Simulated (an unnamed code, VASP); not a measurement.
**BaPtPbSe3: VASP beside the unnamed code**

```
Ba Pt Pb Se
1.0
     5.35399    0.00000    0.00000
    -2.67699    4.63669    0.00000
     0.00000    0.00000    8.16336
Ba Pt Pb Se
1 1 1 3
Cartesian
  2.6770 1.5456 0.0000
  0.0000 3.0911 4.0817
  0.0000 3.0911 0.0000
  0.0000 0.0000 4.0817
  2.6770 1.5456 2.9509
  2.6770 1.5456 5.2124
```

Alike in both runs: functional PBE; k mesh 3 × 3 × 2; occupations gaussian, width 0.15 eV; no spin polarisation.

The unnamed code relaxed the structure, and its values are those at the end. VASP's run is a single point on that final structure, the one shown.

```csv
,VASP,unnamed code
version,VASP 6.6.1,unnamed code
potentials or method,"VASP PAW PBE potentials, release 64 (Ba_sv, Pt, Pb_d, Se)","scalar-relativistic, plane waves, PAW"
plane-wave cutoff (eV),500,420
valence electrons in the cell,52,90
```

|  | VASP | unnamed code | unnamed code less VASP |
| --- | --- | --- | --- |
| gap on the k mesh at the Fermi level (eV) | none | none | - |
| pressure (GPa) | 0.3 | 0.0 | -0.30 |
| rms of the force components (eV/Å) | 0.015 | 0.007 | -0.0076 |

A gap of «none» marks a metal or a gap that the smearing closes. With one functional, cell and mesh, what is left measures potentials, basis and numerics. VASP's potentials hold 52 valence electrons a cell and the unnamed code's 90, so a difference there can come from the potentials and not from the codes.

The k mesh is coarse, so the values compare programs but aren't converged. Spin-orbit coupling is off throughout.

How long it took:

|  | VASP | unnamed code |
| --- | --- | --- |
| wall time | not given | 68 s |
| run on | 1 core | 1 thread |
| processor | Intel Xeon 8259CL | AMD EPYC 7R43 (Zen 3) |
| launch command | `mpirun -np 1 vasp_std > vasp.out` | `dft run input.yaml --threads 1 --pin off --max-ram 2560MiB --backend cpu --events-out ev --progress --plain --runs-dir out` |

Each time is that of a single run on a shared host, so it is rough. The unnamed code's time covers its whole relaxation, of 7 steps. The unnamed code was a development build.
